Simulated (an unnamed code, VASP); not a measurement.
One calculation of Cu6H, two programs

```
CELL_PARAMETERS angstrom
5.13324 0.00000 0.00000
-2.56662 4.44552 0.00000
0.00000 0.00000 22.12363
ATOMIC_POSITIONS crystal
Cu 0.33333 0.16667 0.18080
Cu 0.33333 0.66667 0.18080
Cu 0.83333 0.16667 0.18080
Cu 0.83333 0.66667 0.18080
Cu 0.16667 0.33333 0.27399
Cu 0.16667 0.83333 0.27399
Cu 0.66667 0.33333 0.27399
Cu 0.66667 0.83333 0.27399
Cu 0.00000 0.00000 0.36719
Cu 0.00000 0.50000 0.36719
Cu 0.50000 0.00000 0.36719
Cu 0.50000 0.50000 0.36719
H 0.27002 0.16667 0.41646
H 0.39665 0.16667 0.41646
```

Alike in both runs: task single point; functional PBE; k mesh 6 × 6 × 1; occupations gaussian, width 0.1 eV; no spin polarisation.

|  | VASP | unnamed code |
| --- | --- | --- |
| version | VASP 6.6.1 | unnamed code |
| potentials or method | VASP PAW PBE potentials, release 64 (Cu, H) | scalar-relativistic, plane waves, PAW |
| plane-wave cutoff (eV) | 520 | 420 |
| valence electrons in the cell | 134 | 230 |

VASP gave:

- gap on the k mesh at the Fermi level (eV): 0.05
- least direct gap on the mesh (eV): 0.06
- rms of the force components (eV/Å): 1.685

Question: Estimate the unnamed code's values.

Answer: gap on the k mesh at the Fermi level (eV): 0.04; least direct gap on the mesh (eV): 0.06; rms of the force components (eV/Å): 1.680.

Atom by atom the forces differ by 0.012 eV/Å (rms over components). VASP's potentials hold 134 valence electrons a cell and the unnamed code's 230, so a difference there can come from the potentials and not from the codes.

Cost of the runs:

- unnamed code: 12 s of wall time on 4 threads of an Intel Xeon 6975P-C (Granite Rapids), started by `dft run input.yaml --threads 4 --pin off --max-ram 12288MiB --backend cpu --events-out ev --progress --plain --runs-dir out`.

Each run was timed once on a host shared with other jobs, which can slow it. A run may also have computed things that aren't shown. The unnamed code was a development build. These times show the scale of the cost.
